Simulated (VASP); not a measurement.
# InO in VASP: a series of runs, part 2 of 2

VASP 6.6.1.

### Step 3. Single point, PBE (strain +0.040 along x and y, +0.080 along z)

Contents of INCAR:

```
ALGO = Normal ; EDIFF = 1E-6
ENCUT = 520 ; GGA = PE
ISIF = 2 ; ISMEAR = 0
LASPH = T ; LCHARG = T
LELF = T ; LREAL = F
LVHAR = T ; LWAVE = F
NBANDS = 27 ; NELM = 100
PREC = Accurate ; SIGMA = 0.03
```

Contents of KPOINTS:

```
k-points
0
Gamma
  12 12 2
```

Contents of POSCAR:

```
InO
1.0
    3.5917583534      0.0000000000      0.0000000000
   -1.7958791767      3.1105539782      0.0000000000
    0.0000000000      0.0000000000     17.1472680000
In O
2 2
Direct
    0.6666666667      0.3333333333      0.5900210000
    0.6666666667      0.3333333333      0.4099790000
    0.0000000000      0.0000000000      0.6398670000
    0.0000000000      0.0000000000      0.3601330000
```

Potentials or basis: VASP PAW PBE potentials, release 64 (In_d, O).

Run with:

```sh
> cat potpaw_PBE.64/In_d/POTCAR potpaw_PBE.64/O/POTCAR > POTCAR
> mpirun -np 1 vasp_std > vasp.out
```

OUTCAR:

```text
EDIFF = 1E-6
   ENCUT = 520
   GGA = PE
   ISIF = 2
   ISMEAR = 0
   LASPH = T
   LREAL = F
   NELM = 100
   PREC = Accurate

 ion  position               nearest neighbor table
   1  0.667  0.333  0.590-   3 2.24   3 2.24   3 2.24   2 3.09
   2  0.667  0.333  0.410-   4 2.24   4 2.24   4 2.24   1 3.09
   3  0.000  0.000  0.640-   1 2.24   1 2.24   1 2.24
   4  0.000  0.000  0.360-   2 2.24   2 2.24   2 2.24

  LATTYP: Found a hexagonal cell.
 ALAT       =     3.5917583534
 C/A-ratio  =     4.7740594753

  Lattice vectors:

 A1 = (   3.5917583534,   0.0000000000,   0.0000000000)
 A2 = (  -1.7958791767,   3.1105539782,   0.0000000000)
 A3 = (   0.0000000000,   0.0000000000,  17.1472680000)

Analysis of symmetry for initial positions (statically):
=====================================================================
 Subroutine PRICEL returns:
 Original cell was already a primitive cell.

 Routine SETGRP: Setting up the symmetry group for a
 hexagonal supercell.

 Subroutine GETGRP returns: Found 12 space group operations
 (whereof 12 operations were pure point group operations)
 out of a pool of 24 trial point group operations.

The static configuration has the point symmetry D_3h.

Analysis of symmetry for dynamics (positions and initial velocities):
=====================================================================
 Subroutine PRICEL returns:
 Original cell was already a primitive cell.

 Routine SETGRP: Setting up the symmetry group for a
 hexagonal supercell.

 Subroutine GETGRP returns: Found 12 space group operations
 (whereof 12 operations were pure point group operations)
 out of a pool of 24 trial point group operations.

The dynamic configuration has the point symmetry D_3h.

 Subroutine INISYM returns: Found 12 space group operations
 (whereof 12 operations are pure point group operations),
 and found     1 'primitive' translations

----------------------------------------------------------------------------------------

                                     Primitive cell

  volume of cell :     191.5754

  direct lattice vectors                    reciprocal lattice vectors
     3.591758353  0.000000000  0.000000000     0.278415167  0.160743071  0.000000000
    -1.795879177  3.110553978  0.000000000     0.000000000  0.321486143  0.000000000
     0.000000000  0.000000000 17.147268000     0.000000000  0.000000000  0.058318328

  length of vectors
     3.591758353  3.591758353 17.147268000     0.321486143  0.321486143  0.058318328

  position of ions in fractional coordinates (direct lattice)
     0.666666667  0.333333333  0.590021000
     0.666666667  0.333333333  0.409979000
     0.000000000  0.000000000  0.639867000
     0.000000000  0.000000000  0.360133000

  ion indices of the primitive-cell ions
   primitive index   ion index
                 1           1
                 2           2
                 3           3
                 4           4

----------------------------------------------------------------------------------------

 KPOINTS: k-points

Automatic generation of k-mesh.
 Grid dimensions read from file:
 generate k-points for:   12   12    2

 Generating k-lattice:

  Cartesian coordinates                     Fractional coordinates (reciprocal lattice)
     0.023201264  0.013395256  0.000000000     0.083333333  0.000000000  0.000000000
     0.000000000  0.026790512  0.000000000     0.000000000  0.083333333  0.000000000
     0.000000000  0.000000000  0.029159164     0.000000000  0.000000000  0.500000000

  Length of vectors
     0.026790512  0.026790512  0.029159164

  Shift w.r.t. Gamma in fractional coordinates (k-lattice)
     0.000000000  0.000000000  0.000000000

 Subroutine IBZKPT returns following result:
 ===========================================

 Found     38 irreducible k-points:

 Following reciprocal coordinates:
            Coordinates               Weight
  0.000000  0.000000  0.000000      1.000000
  0.083333 -0.000000  0.000000      6.000000
  0.166667 -0.000000  0.000000      6.000000
  0.250000 -0.000000  0.000000      6.000000
  0.333333 -0.000000  0.000000      6.000000
  0.416667 -0.000000  0.000000      6.000000
[... 16 lines left out ...]
  0.250000 -0.000000  0.500000      6.000000
  0.333333 -0.000000  0.500000      6.000000
 [... further k-points ...]
   k-points           NKPTS =     38   k-points in BZ     NKDIM =     38   number of bands    NBANDS=     27
   number of dos      NEDOS =    301   number of ions     NIONS =      4
   total plane-waves  NPLWV = 100352
   dimension x,y,z NGX =    28 NGY =   28 NGZ =  128
   dimension x,y,z NGXF=    56 NGYF=   56 NGZF=  256
   ions per type =               2   2
   NGX,Y,Z   is equivalent  to a cutoff of  12.96, 12.96, 12.41 a.u.
   NGXF,Y,Z  is equivalent  to a cutoff of  25.92, 25.92, 24.82 a.u.
 SYSTEM =  unknown system
   PREC   = accura    normal or accurate (medium, high low for compatibility)
   ISTART =      0    job   : 0-new  1-cont  2-samecut
   ICHARG =      2    charge: 1-file 2-atom 10-const
   ISPIN  =      1    spin polarized calculation?
   LNONCOLLINEAR =      F non collinear calculations
   LSORBIT =      F    spin-orbit coupling
   LASPH  =      T    aspherical Exc in radial PAW
   ENCUT  =  520.0 eV  38.22 Ry    6.18 a.u.   6.68  6.68 31.88*2*pi/ulx,y,z
   NELM   =    100;   NELMIN=  2; NELMDL= -5     # of ELM steps
   EDIFF  = 0.1E-05   stopping-criterion for ELM
   LREAL  =      F    real-space projection
   EDIFFG = 0.1E-04   stopping-criterion for IOM
   NSW    =      0    number of steps for IOM
   IBRION =     -1    ionic relax: 0-MD 1-quasi-New 2-CG
   NFREE  =      0    steps in history (QN), initial steepest desc. (CG)
   ISIF   =      2    stress and relaxation
   ISYM   =      2    0-nonsym 1-usesym 2-fastsym
   POTIM  = 0.5000    time-step for ionic-motion
   TEBEG  =    0.0;   TEEND  =   0.0 temperature during run
   PSTRESS=    0.0 pullay stress
   NELECT =      38.0000    total number of electrons
   NUPDOWN=      -1.0000    fix difference up-down
   EMIN   =  10.00;   EMAX   =-10.00  energy-range for DOS
   EFERMI =   0.00;   METHOD = LEGACY
   ISMEAR =     0;   SIGMA  =   0.03  broadening in eV -4-tet -1-fermi 0-gaus
   EFERMI_NEDOS =   21; number of points for ismear=-14 and -15
   IALGO  =     38    algorithm
   IMIX   =      4    mixing-type and parameters
     AMIX     =   0.40;   BMIX     =  1.00
     AMIX_MAG =   1.60;   BMIX_MAG =  1.00
  volume/ion in A,a.u.               =      47.89       323.20
  Fermi-wavevector in a.u.,A,eV,Ry     =   0.954749  1.804215 12.402344  0.911547
  Thomas-Fermi vector in A             =   2.083525
   LORBIT       =      0    0 simple, 1 ext, 2 COOP (PROOUT), +10 PAW based schemes
   GGA     = PE    functional components
   LHFCALC =     F    Hartree Fock is set to
   AEXX    =    0.0000 exact exchange contribution
   IVDW    =     0    specifies the selected vdW correction
   LEPSILON=     F    determine dielectric tensor
   LRPA    =     F    only Hartree local field effects (RPA)
 non-spin polarized calculation
 Gauss-broadening in eV      SIGMA  =   0.03
  energy-cutoff  :      520.00
  volume of cell :      191.58
 maximum number of plane-waves:      5203
 NGX is ok and might be reduce to    28

 number of electron      37.9999996 magnetization

 Free energy of the ion-electron system (eV)
  ---------------------------------------------------
  ext. energy  EPLUGINS =         0.00000000
  ---------------------------------------------------
  free energy    TOTEN  =       -19.05376498 eV

  energy without entropy =      -19.05376464  energy(sigma->0) =      -19.05376481

 E-fermi :  -2.3470     XC(G=0):  -4.4627

 val. band max:       -2.4276220299   @ k =   0.3333   0.3333   0.0000
 cond. band min:      -2.2701898335   @ k =   0.0000   0.0000   0.5000
 fundamental gap:      0.1574321964
 Fermi energy:        -2.3470416661

 k-point     1 :       0.0000    0.0000    0.0000
  band No.  band energies     occupation
      1     -19.4299      2.00000
      2     -19.4212      2.00000
      3     -15.8932      2.00000
      4     -15.8932      2.00000
      5     -15.8708      2.00000
      6     -15.8708      2.00000
[... 19 lines left out ...]
     26       6.2824      0.00000
     27       6.2824      0.00000
[... 661 lines left out ...]
 k-point    24 :       0.3333   -0.0000    0.5000
  band No.  band energies     occupation
      1     -19.3785      2.00000
      2     -19.3738      2.00000
      3     -15.8995      2.00000
      4     -15.8125      2.00000
      5     -15.7951      2.00000
      6     -15.7638      2.00000
[... 19 lines left out ...]
     26       5.8249      0.00000
     27       6.1881      0.00000

 [... further k-points ...]
[... 5 lines left out ...]
  --------------------------------------------------------------------------------------
  -------------------------------------------------------------------------------------
  Total       -5.0746174     -5.0746174     -3.9030312      0.0000000     -0.0000000      0.0000000
  in kB      -42.4398750    -42.4398750    -32.6417034      0.0000000     -0.0000000      0.0000000
  external PRESSURE =     -39.1738178 kB  Pullay stress =       0.0000000 kB

 VOLUME and BASIS-vectors are now :
 -----------------------------------------------------------------------------
  energy-cutoff  :      520.00
  volume of cell :      191.58
      direct lattice vectors                 reciprocal lattice vectors
     3.591758353  0.000000000  0.000000000     0.278415167  0.160743071  0.000000000
    -1.795879177  3.110553978  0.000000000     0.000000000  0.321486143  0.000000000
     0.000000000  0.000000000 17.147268000     0.000000000  0.000000000  0.058318328

 POSITION                                       TOTAL-FORCE (eV/Angst)
 -----------------------------------------------------------------------------------
      1.79588      1.03685     10.11725        -0.000000      0.000000      0.317210
      1.79588      1.03685      7.03002        -0.000000      0.000000     -0.317210
      0.00000      0.00000     10.97197         0.000000      0.000000     -1.004832
      0.00000      0.00000      6.17530         0.000000     -0.000000      1.004832
 -----------------------------------------------------------------------------------
    total drift:                               -0.000000      0.000000      0.000000

  FREE ENERGIE OF THE ION-ELECTRON SYSTEM (eV)
  ---------------------------------------------------
  free  energy   TOTEN  =       -19.0537649819 eV

  energy  without entropy=      -19.0537646430  energy(sigma->0) =      -19.05376481
```

OSZICAR:

```text
N       E                     dE             d eps       ncg     rms          rms(c)
DAV:   1     0.378465942008E+03    0.37847E+03   -0.17454E+04  2084   0.135E+03
DAV:   2     0.400869034346E+02   -0.33838E+03   -0.32592E+03  2285   0.357E+02
DAV:   3    -0.207846381645E+02   -0.60872E+02   -0.59838E+02  2715   0.165E+02
[... 14 lines left out ...]
DAV:  18    -0.190537551885E+02   -0.15219E-04   -0.44215E-07  1681   0.612E-03    0.113E-03
DAV:  19    -0.190537601022E+02   -0.49137E-05   -0.16322E-07  1736   0.469E-03    0.554E-04
DAV:  20    -0.190537632536E+02   -0.31514E-05   -0.91807E-08  1661   0.198E-03    0.370E-04
DAV:  21    -0.190537649130E+02   -0.16594E-05   -0.70572E-08  1567   0.175E-03    0.401E-04
DAV:  22    -0.190537649819E+02   -0.68897E-07   -0.15397E-08  1625   0.136E-03
   1 F= -.19053765E+02 E0= -.19053765E+02  d E =-.338911E-06
```

stdout:

```text
POSCAR found type information on POSCAR InO
 POSCAR found :  2 types and       4 ions
 scaLAPACK will be used
 LDA part: xc-table for (Slater+PW92), standard interpolation
 POSCAR, INCAR and KPOINTS ok, starting setup
 FFT: planning ... GRIDC
 FFT: planning ... GRID_SOFT
 FFT: planning ... GRID
 WAVECAR not read
 entering main loop
```

Wall time 2.6 min (1 thread of Intel Xeon 6975P-C (Granite Rapids), shared host); peak memory 0.38 GiB.

What came out:

| Quantity | Value |
| --- | --- |
| Free energy | -19.0538 eV |
| Largest force | 1.005 eV/Å |
| Band gap on the k mesh | 0.16 eV (least direct gap 0.73 eV) |

Forces in eV/Å, atoms in the order of the input:
```
In   0.000  0.000  0.317
In   0.000  0.000 -0.317
O    0.000  0.000 -1.005
O    0.000  0.000  1.005
```

Levels at points of the mesh, in eV from the valence-band top:
```csv
k point,band 16,band 17,band 18,band 19,band 20,band 21,band 22,band 23
"(0.00, 0.00, 0.00)",-1.52,-1.50,-1.50,-0.58,0.16,2.89,6.04,6.41
"(0.50, 0.00, 0.00)",-2.22,-2.16,-1.71,-0.19,2.26,3.13,4.75,6.22
"(0.00, 0.00, 0.50)",-1.52,-1.50,-1.50,-0.58,0.16,2.89,5.96,6.75
"(0.50, 0.00, 0.50)",-2.22,-2.16,-1.71,-0.19,2.26,3.13,4.75,6.22
```

Caveat: the cell differs from its parent crystal (strain +0.040 along x and y, +0.080 along z); there is no dipole correction, which matters where the two faces differ; spin-orbit coupling is left out, which moves the levels of the heavy elements.
